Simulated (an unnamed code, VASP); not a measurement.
**Sn4Se3S: VASP beside the unnamed code**

```
CELL_PARAMETERS angstrom
0.00000 -4.25180 0.00000
0.00000 2.12590 5.98383
-8.51484 0.00000 0.00000
ATOMIC_POSITIONS crystal
Sn 0.13100 0.26201 0.00000
Sn 0.12974 0.25948 0.50000
Sn 0.87236 0.74472 0.25919
Sn 0.87236 0.74472 0.74081
Se 0.35982 0.71964 0.00000
Se 0.64381 0.28763 0.25093
Se 0.64381 0.28763 0.74908
S 0.34709 0.69418 0.50000
```

Alike in both runs: task single point; functional PBE; k mesh 4 × 4 × 2; occupations gaussian, width 0.1 eV; no spin polarisation.

```csv
,VASP,unnamed code
version,VASP 6.6.1,unnamed code
potentials or method,"VASP PAW PBE potentials, release 64 (Sn_d, Se, S)","scalar-relativistic, plane waves, PAW"
plane-wave cutoff (eV),520,420
valence electrons in the cell,80,110
```

The unnamed code gave:

- gap on the k mesh at the Fermi level (eV): 0.56
- least direct gap on the mesh (eV): 1.05
- pressure (GPa): -0.2
- traceless stress, the component that is largest in VASP (GPa): 0.05
- rms of the force components (eV/Å): 0.015

Task: What did VASP give for the same quantities?

Result: gap on the k mesh at the Fermi level (eV): 0.56; least direct gap on the mesh (eV): 1.04; pressure (GPa): -0.2; traceless stress, the component that is largest in VASP (GPa): 0.06; rms of the force components (eV/Å): 0.011.

Atom by atom the forces differ by 0.005 eV/Å (rms over components). The functional is the same, so the differences come from potentials, cutoffs and numerics. VASP's potentials hold 80 valence electrons a cell and the unnamed code's 110, so a difference there can come from the potentials and not from the codes.

How long it took:

|  | VASP | unnamed code |
| --- | --- | --- |
| wall time | not given | 4.3 s |
| run on | 1 core | 4 threads |
| processor | Intel Xeon Platinum 8488C (Sapphire Rapids) | Arm Neoverse V2 |
| launch command | `mpirun -np 1 vasp_std > vasp.out` | `dft run input.yaml --threads 4 --pin off --max-ram 8192MiB --backend cpu --events-out ev --progress --plain --runs-dir out` |

Each run was timed once on a host shared with other jobs, which can slow it. A run may also have computed things that aren't shown. The unnamed code was a development build. These times show the scale of the cost.
